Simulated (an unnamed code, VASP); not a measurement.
**One calculation of AlRh, two programs**

```xyz
2
Lattice="2.9823 0.0000 0.0000 0.0000 2.9823 0.0000 0.0000 0.0000 2.9823" Properties=species:S:1:pos:R:3 pbc="T T T"
Al    0.0839    0.1038    2.9479
Rh    1.5316    1.2177    1.4508
```

Alike in both runs: task single point; functional LDA; k mesh 7 × 7 × 7; occupations methfessel-paxton of order 1, width 0.1 eV; no spin polarisation.

```csv
,VASP,unnamed code
version,VASP 6.6.1,unnamed code
potentials or method,"VASP PAW LDA potentials, release 64 (Al, Rh_pv), cutoff 500 eV","plane waves, PAW"
valence electrons in the cell,18,20
```

|  | VASP | unnamed code | unnamed code less VASP |
| --- | --- | --- | --- |
| pressure (GPa) | 3.6 | 2.9 | -0.73 |
| traceless stress, the component that is largest in VASP (GPa) | -4.27 | -4.10 | +0.173 |
| rms of the force components (eV/Å) | 1.332 | 1.307 | -0.0258 |

LDA's correlation is that of Perdew and Zunger in VASP and of Perdew and Wang (1992) in the unnamed code. Atom by atom the forces differ by 0.026 eV/Å (rms over components). VASP's potentials hold 18 valence electrons a cell and the unnamed code's 20, so a difference there can come from the potentials and not from the codes. The unnamed code's warnings: stress scf threshold loose.
